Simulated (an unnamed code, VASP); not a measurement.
# Two plane-wave programs on NaCl

File POSCAR:

```
NaCl
1.0
    0.0000000000      2.6690100961      2.8026988303
    2.6690100961      0.0000000000      2.8026988303
    2.6690100961      2.6690100961      0.0000000000
Na Cl
1 1
Direct
    0.0000000000      0.0000000000      0.0000000000
    0.5000000000      0.5000000000      0.5000000000
```

INCAR.step1

```
ALGO = Normal
EDIFF = 1E-4
ENCUT = 520
GGA = PE
ISMEAR = 0
LASPH = T
LCHARG = F
LREAL = F
LWAVE = T
NBANDS = 14
NELM = 60
PREC = Accurate
SIGMA = 0.01
```

File INCAR.step2:

```
ALGO = Normal
EDIFF = 1E-6
ENCUT = 520
ISIF = 2
ISMEAR = 0
ISTART = 1
LASPH = T
LCHARG = F
LMIXTAU = T
LREAL = F
LWAVE = F
METAGGA = R2SCAN
NBANDS = 14
NELM = 60
PREC = Accurate
SIGMA = 0.01
```

File KPOINTS:

```
k-points
0
Gamma
  8 8 8
```

Input for the unnamed code:

```yaml
crystal:
  lattice:
    - [0.0, 2.6690100961, 2.8026988303]
    - [2.6690100961, 0.0, 2.8026988303]
    - [2.6690100961, 2.6690100961, 0.0]
  atoms:
    - { symbol: Na, position: [0.0, 0.0, 0.0] }
    - { symbol: Cl, position: [0.5, 0.5, 0.5] }
kpoints:
  mp_grid: { grid: [8, 8, 8] }
  band_path:
    path:
      - [0.0, 0.0, 0.0]
      - [0.5, 0.0, 0.5]
      - [0.625, 0.25, 0.625]
      - [0.375, 0.375, 0.75]
      - [0.5, 0.5, 0.5]
      - [0.5, 0.25, 0.75]
    npoints: 1
hamiltonian:
  xc: r2scan
scf:
  occupations: { method: fixed }
  n_extra_bands: 4
output:
  forces: true
  stress: true
  eigenvalues: true
```

Change from the starting cell: biaxial_xy strain -4.8%.

Alike in both runs: task single point; functional r2SCAN; k mesh 8 × 8 × 8; no spin polarisation.

|  | VASP | unnamed code |
| --- | --- | --- |
| version | VASP 6.6.1 | unnamed code |
| potentials or method | VASP PAW PBE potentials, release 64 (Na_pv, Cl) | plane waves, PAW |
| plane-wave cutoff (eV) | 520 | 500 |
| occupations | gaussian, width 0.01 eV | fixed |
| valence electrons in the cell | 14 | 16 |

```csv
,VASP,unnamed code,unnamed code less VASP
gap on the k mesh at the Fermi level (eV),6.43,6.41,-0.024
pressure (GPa),3.4,3.7,+0.25
"traceless stress, the component that is largest in VASP (GPa)",-2.34,-2.39,-0.045
```

VASP's potentials were made for PBE, not for r2SCAN. VASP's potentials hold 14 valence electrons a cell and the unnamed code's 16, so a difference there can come from the potentials and not from the codes.
